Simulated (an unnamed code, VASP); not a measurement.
**One calculation of C, two programs**

```
C
1.0
     2.72384    0.00000    0.00000
    -1.36192    2.35892    0.00000
     0.00000    0.00000    4.12010
C
4
Direct
  0.50000 0.00000 0.50000
  0.00000 0.50000 0.50000
  0.50000 0.50000 0.50000
  0.00000 0.00000 0.00000
```

Alike in both runs: task relaxation of cell and atoms; functional PBE; k mesh 9 × 9 × 4; occupations gaussian, width 0.1 eV; no spin polarisation.

|  | VASP | unnamed code |
| --- | --- | --- |
| version | VASP 6.6.1 | unnamed code |
| potentials or method | VASP PAW PBE potentials, release 64 (C), cutoff 600 eV | scalar-relativistic, plane waves, PAW |
| valence electrons in the cell | 16 | 16 |

```tsv
	VASP	unnamed code	unnamed code less VASP
gap on the k mesh at the Fermi level, each at its own relaxed structure (eV)	none	none	-
relaxed volume (Å³/atom)	8.70	11.32	+2.618
relaxed length of the cell vector where the two differ most in proportion (Å)	4.292	6.050	+1.7580
```

A gap of «none» marks a metal or a gap that the smearing closes. One of these differences is far larger than is usual between the two programs; its cause wasn't traced.

The k mesh is coarse, so the values compare programs but aren't converged. Noted on VASP's run: the volume moved by over 15 %.

How long it took:

- unnamed code: 12 s of wall time on 1 thread of an Intel Xeon 6975P-C (Granite Rapids), started by `dft run input.yaml --threads 1 --pin off --max-ram 2048MiB --backend cpu --events-out ev --progress --plain --runs-dir out`.

Each run was timed once on a host shared with other jobs, which can slow it. The unnamed code's time covers its whole relaxation, of 19 steps. The unnamed code was a development build. These times show the scale of the cost.
